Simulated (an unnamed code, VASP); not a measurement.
## H3CCl: VASP beside the unnamed code

The input INCAR:

```
  PREC = Accurate
  ENCUT = 520
  EDIFF = 1E-7
  ISMEAR = 0
  SIGMA = 0.005
  LREAL = F
  LASPH = T
  NELM = 80
  ALGO = Normal
  ISIF = 2
  LWAVE = F
  LCHARG = F
  GGA = PE
  IVDW = 12
  IBRION = 2
  NSW = 100
  EDIFFG = -0.01
  ISYM = 0
```

Contents of KPOINTS:

```
Automatic mesh
0
Gamma
  1 1 1
```

POSCAR

```
H3CCl
1.0
   14.0000000000      0.0000000000      0.0000000000
    0.0000000000     14.5000000000      0.0000000000
    0.0000000000      0.0000000000     15.0000000000
C Cl H
1 1 3
Direct
    0.4532239207      0.4872871768      0.4964308409
    0.5780953953      0.4945559145      0.4980593779
    0.4306507729      0.4423753717      0.4409008348
    0.4253566345      0.4594460303      0.5590991652
    0.4219046047      0.5576246283      0.4881901676
```

Input for the unnamed code:

```yaml
crystal:
  lattice:
    - [14.0, 0.0, 0.0]
    - [0.0, 14.5, 0.0]
    - [0.0, 0.0, 15.0]
  atoms:
    - { symbol: C, position: [0.4532239207, 0.4872871768, 0.4964308409] }
    - { symbol: Cl, position: [0.5780953953, 0.4945559145, 0.4980593779] }
    - { symbol: H, position: [0.4306507729, 0.4423753717, 0.4409008348] }
    - { symbol: H, position: [0.4253566345, 0.4594460303, 0.5590991652] }
    - { symbol: H, position: [0.4219046047, 0.5576246283, 0.4881901676] }
  symmetry: { detect: false }
basis:
  ecutwfc: 420
kpoints:
  mp_grid: { grid: [1, 1, 1] }
hamiltonian:
  xc: pbe
  dispersion: d3bj
scf:
  occupations: { method: gaussian, width: 0.005 }
output:
  forces: true
  eigenvalues: true
relax:
  adjacent_minimum: "off"
  f_tol: 0.01
  max_steps: 120
```

Alike in both runs: task relaxation of the atoms; functional PBE; dispersion D3(BJ); k mesh 1 × 1 × 1; occupations gaussian, width 0.005 eV; no spin polarisation.

|  | VASP | unnamed code |
| --- | --- | --- |
| version | VASP 6.6.1 | unnamed code |
| potentials or method | VASP PAW PBE potentials, release 64 (C, Cl, H) | scalar-relativistic, plane waves, PAW |
| plane-wave cutoff (eV) | 520 | 420 |
| valence electrons in the cell | 14 | 14 |

|  | VASP | unnamed code | unnamed code less VASP |
| --- | --- | --- | --- |
| gap on the k mesh at the Fermi level, each at its own relaxed structure (eV) | 6.24 | 6.20 | -0.048 |

How long it took:

- unnamed code: 9.3 s of wall time on 4 threads of an Intel Xeon 6975P-C (Granite Rapids), started by `dft run input.yaml --threads 4 --pin off --max-ram 11264MiB --backend cpu --events-out ev --progress --plain --runs-dir out`.

Each run was timed once on a shared host, so it is rough. The unnamed code's time covers its whole relaxation, of 5 steps. The unnamed code was a development build. These times show the scale of the cost.
